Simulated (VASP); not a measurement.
# P (Im-3m) in VASP: notebook

Runs on P. Level: LDA. Tasks: single point.

Program: VASP 6.6.1. These are calculated values, not measurements. Logs are shortened: lines on timing, memory, paths and dates and some standing lists are left out, and cuts for length are marked.

## (1) The cell of the first run

The structure is cubic, space group Im-3m (No. 229). Conventional cell: a = 2.393 Å, b = 2.393 Å, c = 2.393 Å, α = 90.00°, β = 90.00°, γ = 90.00°. P (site symmetry m-3m) has 14 P at 2.07 to 2.39 Å within 2.7 Å.

This isn't the form of P at room conditions, which is orthorhombic.

## (2) Single point, LDA

Input file INCAR:

```
  ALGO = Normal
  EDIFF = 1E-6
  ENCUT = 500
  GGA_COMPAT = F
  ISIF = 2
  ISMEAR = 0
  LASPH = T
  LCHARG = F
  LREAL = F
  LWAVE = F
  NBANDS = 8
  NELM = 120
  PREC = Accurate
  SIGMA = 0.1
```

Input file KPOINTS:

```
k-points
0
Gamma
  24 24 24
```

Input file POSCAR:

```
P
1.0
   -1.1966173021      1.1966173021      1.1966173021
    1.1966173021     -1.1966173021      1.1966173021
    1.1966173021      1.1966173021     -1.1966173021
P
1
Direct
    0.0000000000      0.0000000000      0.0000000000
```

Potentials or basis: VASP PAW LDA potentials, release 64 (P).

Launch:

```bash
> cat potpaw_LDA.64/P/POTCAR > POTCAR
> mpirun -np 1 vasp_std > vasp.out
```

OUTCAR:

```text
EDIFF = 1E-6
   ENCUT = 500
   ISIF = 2
   ISMEAR = 0
   LASPH = T
   LREAL = F
   NELM = 120
   PREC = Accurate

 ion  position               nearest neighbor table
   1  0.000  0.000  0.000-

  LATTYP: Found a body centered cubic cell.
 ALAT       =     2.3932346042

  Lattice vectors:

 A1 = (  -1.1966173021,   1.1966173021,   1.1966173021)
 A2 = (   1.1966173021,  -1.1966173021,   1.1966173021)
 A3 = (   1.1966173021,   1.1966173021,  -1.1966173021)

Analysis of symmetry for initial positions (statically):
=====================================================================
 Subroutine PRICEL returns:
 Original cell was already a primitive cell.

 Routine SETGRP: Setting up the symmetry group for a
 body centered cubic supercell.

 Subroutine GETGRP returns: Found 48 space group operations
 (whereof 48 operations were pure point group operations)
 out of a pool of 48 trial point group operations.

The static configuration has the point symmetry O_h .

Analysis of symmetry for dynamics (positions and initial velocities):
=====================================================================
 Subroutine PRICEL returns:
 Original cell was already a primitive cell.

 Routine SETGRP: Setting up the symmetry group for a
 body centered cubic supercell.

 Subroutine GETGRP returns: Found 48 space group operations
 (whereof 48 operations were pure point group operations)
 out of a pool of 48 trial point group operations.

The dynamic configuration has the point symmetry O_h .

 Subroutine INISYM returns: Found 48 space group operations
 (whereof 48 operations are pure point group operations),
 and found     1 'primitive' translations

----------------------------------------------------------------------------------------

                                     Primitive cell

  volume of cell :       6.8537

  direct lattice vectors                    reciprocal lattice vectors
    -1.196617302  1.196617302  1.196617302     0.000000000  0.417844535  0.417844535
     1.196617302 -1.196617302  1.196617302     0.417844535  0.000000000  0.417844535
     1.196617302  1.196617302 -1.196617302     0.417844535  0.417844535  0.000000000

  length of vectors
     2.072601964  2.072601964  2.072601964     0.590921408  0.590921408  0.590921408

  position of ions in fractional coordinates (direct lattice)
     0.000000000  0.000000000  0.000000000

  ion indices of the primitive-cell ions
   primitive index   ion index
                 1           1

----------------------------------------------------------------------------------------

 KPOINTS: k-points

Automatic generation of k-mesh.
 Grid dimensions read from file:
 generate k-points for:   24   24   24

 Generating k-lattice:

  Cartesian coordinates                     Fractional coordinates (reciprocal lattice)
     0.000000000  0.017410189  0.017410189     0.041666667  0.000000000  0.000000000
     0.017410189  0.000000000  0.017410189     0.000000000  0.041666667  0.000000000
     0.017410189  0.017410189  0.000000000     0.000000000  0.000000000  0.041666667

  Length of vectors
     0.024621725  0.024621725  0.024621725

  Shift w.r.t. Gamma in fractional coordinates (k-lattice)
     0.000000000  0.000000000  0.000000000

 Subroutine IBZKPT returns following result:
 ===========================================

 Found    413 irreducible k-points:

 Following reciprocal coordinates:
            Coordinates               Weight
  0.000000  0.000000  0.000000      1.000000
  0.041667  0.000000  0.000000     12.000000
  0.083333  0.000000  0.000000     12.000000
  0.125000  0.000000  0.000000     12.000000
  0.166667  0.000000  0.000000     12.000000
  0.208333  0.000000  0.000000     12.000000
[... 16 lines left out ...]
  0.416667  0.041667  0.000000     48.000000
  0.458333  0.041667  0.000000     48.000000
 [... further k-points ...]
   k-points           NKPTS =    413   k-points in BZ     NKDIM =    413   number of bands    NBANDS=      8
   number of dos      NEDOS =    301   number of ions     NIONS =      1
   total plane-waves  NPLWV =   4096
   dimension x,y,z NGX =    16 NGY =   16 NGZ =   16
   dimension x,y,z NGXF=    32 NGYF=   32 NGZF=   32
   ions per type =               1
   NGX,Y,Z   is equivalent  to a cutoff of  12.83, 12.83, 12.83 a.u.
   NGXF,Y,Z  is equivalent  to a cutoff of  25.67, 25.67, 25.67 a.u.
 SYSTEM =  unknown system
   PREC   = accura    normal or accurate (medium, high low for compatibility)
   ISTART =      0    job   : 0-new  1-cont  2-samecut
   ICHARG =      2    charge: 1-file 2-atom 10-const
   ISPIN  =      1    spin polarized calculation?
   LNONCOLLINEAR =      F non collinear calculations
   LSORBIT =      F    spin-orbit coupling
   LASPH  =      T    aspherical Exc in radial PAW
   ENCUT  =  500.0 eV  36.75 Ry    6.06 a.u.   3.78  3.78  3.78*2*pi/ulx,y,z
   NELM   =    120;   NELMIN=  2; NELMDL= -5     # of ELM steps
   EDIFF  = 0.1E-05   stopping-criterion for ELM
   LREAL  =      F    real-space projection
   EDIFFG = 0.1E-04   stopping-criterion for IOM
   NSW    =      0    number of steps for IOM
   IBRION =     -1    ionic relax: 0-MD 1-quasi-New 2-CG
   NFREE  =      0    steps in history (QN), initial steepest desc. (CG)
   ISIF   =      2    stress and relaxation
   ISYM   =      2    0-nonsym 1-usesym 2-fastsym
   POTIM  = 0.5000    time-step for ionic-motion
   TEBEG  =    0.0;   TEEND  =   0.0 temperature during run
   PSTRESS=    0.0 pullay stress
   NELECT =       5.0000    total number of electrons
   NUPDOWN=      -1.0000    fix difference up-down
   EMIN   =  10.00;   EMAX   =-10.00  energy-range for DOS
   EFERMI =   0.00;   METHOD = LEGACY
   ISMEAR =     0;   SIGMA  =   0.10  broadening in eV -4-tet -1-fermi 0-gaus
   EFERMI_NEDOS =   21; number of points for ismear=-14 and -15
   IALGO  =     38    algorithm
   IMIX   =      4    mixing-type and parameters
     AMIX     =   0.40;   BMIX     =  1.00
     AMIX_MAG =   1.60;   BMIX_MAG =  1.00
  volume/ion in A,a.u.               =       6.85        46.25
  Fermi-wavevector in a.u.,A,eV,Ry     =   1.473747  2.784978 29.550899  2.171930
  Thomas-Fermi vector in A             =   2.588602
   LORBIT       =      0    0 simple, 1 ext, 2 COOP (PROOUT), +10 PAW based schemes
   GGA     = CA    functional components
   LHFCALC =     F    Hartree Fock is set to
   AEXX    =    0.0000 exact exchange contribution
   IVDW    =     0    specifies the selected vdW correction
   LEPSILON=     F    determine dielectric tensor
   LRPA    =     F    only Hartree local field effects (RPA)
 non-spin polarized calculation
 Gauss-broadening in eV      SIGMA  =   0.10
  energy-cutoff  :      500.00
  volume of cell :        6.85
 maximum number of plane-waves:       188
   NGX =  7   NGY =  7   NGZ =  7

 number of electron       4.9999999 magnetization

 Free energy of the ion-electron system (eV)
  ---------------------------------------------------
  ext. energy  EPLUGINS =         0.00000000
  ---------------------------------------------------
  free energy    TOTEN  =        -2.01973746 eV

  energy without entropy =       -2.01828917  energy(sigma->0) =       -2.01901331

 E-fermi :  24.0884     XC(G=0): -15.0134

 val. band max:       24.0729096576   @ k =  -0.3750   0.4583   0.0833
 cond. band min:      24.0945079040   @ k =  -0.3333   0.3750   0.1667
 fundamental gap:      0.0215982464
 Fermi energy:        24.0883531798

 k-point     1 :       0.0000    0.0000    0.0000
  band No.  band energies     occupation
      1      -2.3462      2.00000
      2      38.4409      0.00000
      3      38.4409      0.00000
      4      38.4409      0.00000
      5      42.0425      0.00000
      6      42.0425      0.00000
      7      42.0425      0.00000
      8      44.7457      0.00000

 k-point     2 :       0.0417    0.0000    0.0000
  band No.  band energies     occupation
      1      -2.2602      2.00000
      2      37.4641      0.00000
      3      37.8794      0.00000
      4      38.1215      0.00000
      5      41.6824      0.00000
      6      42.4671      0.00000
      7      42.7535      0.00000
      8      43.9184      0.00000

 k-point     3 :       0.0833    0.0000    0.0000
  band No.  band energies     occupation
      1      -2.0026      2.00000
      2      35.2369      0.00000
      3      36.7939      0.00000
      4      37.3025      0.00000
      5      40.8128      0.00000
      6      42.6948      0.00000
      7      43.2674      0.00000
      8      44.2864      0.00000

 k-point     4 :       0.1250    0.0000    0.0000
  band No.  band energies     occupation
      1      -1.5741      2.00000
      2      32.5114      0.00000
      3      35.6631      0.00000
      4      36.2366      0.00000
      5      39.7510      0.00000
      6      41.6695      0.00000
      7      44.1466      0.00000
      8      45.3148      0.00000

 k-point     5 :       0.1667    0.0000    0.0000
  band No.  band energies     occupation
      1      -0.9759      2.00000
      2      29.6384      0.00000
      3      34.6096      0.00000
      4      35.1083      0.00000
      5      38.6766      0.00000
      6      40.7936      0.00000
      7      45.0920      0.00000
      8      45.7580      0.00000
[... 177 lines left out ...]
 k-point    22 :       0.3750    0.0417    0.0000
  band No.  band energies     occupation
      1       5.2952      2.00000
      2      15.1765      2.00000
      3      29.3035      0.00000
      4      31.2221      0.00000
      5      35.2265      0.00000
      6      38.2214      0.00000
      7      49.4573      0.00000
      8      52.6432      0.00000

 k-point    23 :       0.4167    0.0417    0.0000
  band No.  band energies     occupation
      1       6.9052      2.00000
      2      12.9791      2.00000
      3      28.9989      0.00000
      4      30.9480      0.00000
      5      34.9351      0.00000
      6      37.9765      0.00000
      7      50.5267      0.00000
      8      53.6492      0.00000

 k-point    24 :       0.4583    0.0417    0.0000
  band No.  band energies     occupation
      1       8.5286      2.00000
      2      11.0620      2.00000
      3      28.8459      0.00000
      4      30.8111      0.00000
      5      34.7889      0.00000
      6      37.8522      0.00000
      7      51.2971      0.00000
      8      54.0910      0.00000

 [... further k-points ...]

------------------------ aborting loop because EDIFF is reached ----------------------------------------

  FORCE on cell =-STRESS in cart. coord.  units (eV):
  Direction    XX          YY          ZZ          XY          YZ          ZX
  --------------------------------------------------------------------------------------
  -------------------------------------------------------------------------------------
  Total       12.6449940     12.6449940     12.6449940      0.0000000      0.0000000      0.0000000
  in kB     2955.9928822   2955.9928822   2955.9928822      0.0000000      0.0000000      0.0000000
  external PRESSURE =    2955.9928822 kB  Pullay stress =       0.0000000 kB

 VOLUME and BASIS-vectors are now :
 -----------------------------------------------------------------------------
  energy-cutoff  :      500.00
  volume of cell :        6.85
      direct lattice vectors                 reciprocal lattice vectors
    -1.196617302  1.196617302  1.196617302     0.000000000  0.417844535  0.417844535
     1.196617302 -1.196617302  1.196617302     0.417844535  0.000000000  0.417844535
     1.196617302  1.196617302 -1.196617302     0.417844535  0.417844535  0.000000000

 POSITION                                       TOTAL-FORCE (eV/Angst)
 -----------------------------------------------------------------------------------
      0.00000      0.00000      0.00000         0.000000     -0.000000     -0.000000
 -----------------------------------------------------------------------------------
    total drift:                               -0.000000     -0.000000      0.000000

  FREE ENERGIE OF THE ION-ELECTRON SYSTEM (eV)
  ---------------------------------------------------
  free  energy   TOTEN  =        -2.0197374594 eV

  energy  without entropy=       -2.0182891655  energy(sigma->0) =       -2.01901331
```

Wall time 9 s (1 thread of Intel Xeon 8481C, shared host); peak memory 0.12 GiB.

Results:

```yaml
Free_energy: -2.0197 eV
Pressure: 295.6 GPa
Band_gap_on_the_k_mesh: zero (an odd number of electrons rules out a gap without spin polarisation)
```

Levels at points of the mesh, in eV from the Fermi level:
```csv
k point,band 1,band 2,band 3,band 4,band 5,band 6,band 7
"(0.00, 0.00, 0.00)",-26.43,14.35,14.35,14.35,17.95,17.95,17.95
"(0.50, 0.00, 0.00)",-15.18,-13.56,6.04,6.50,10.12,13.05,27.69
"(0.50, 0.50, 0.50)",-4.45,-4.45,-4.45,-2.66,-2.66,4.87,35.60
```

Caveat: the cell stands under pressure; an odd number of electrons without spin polarisation forces a metal; a magnetic or distorted state may lie lower.

(Continued in part 2 of 2.)

The gap in the log of VASP goes by the Fermi energy; the results here count the filled bands.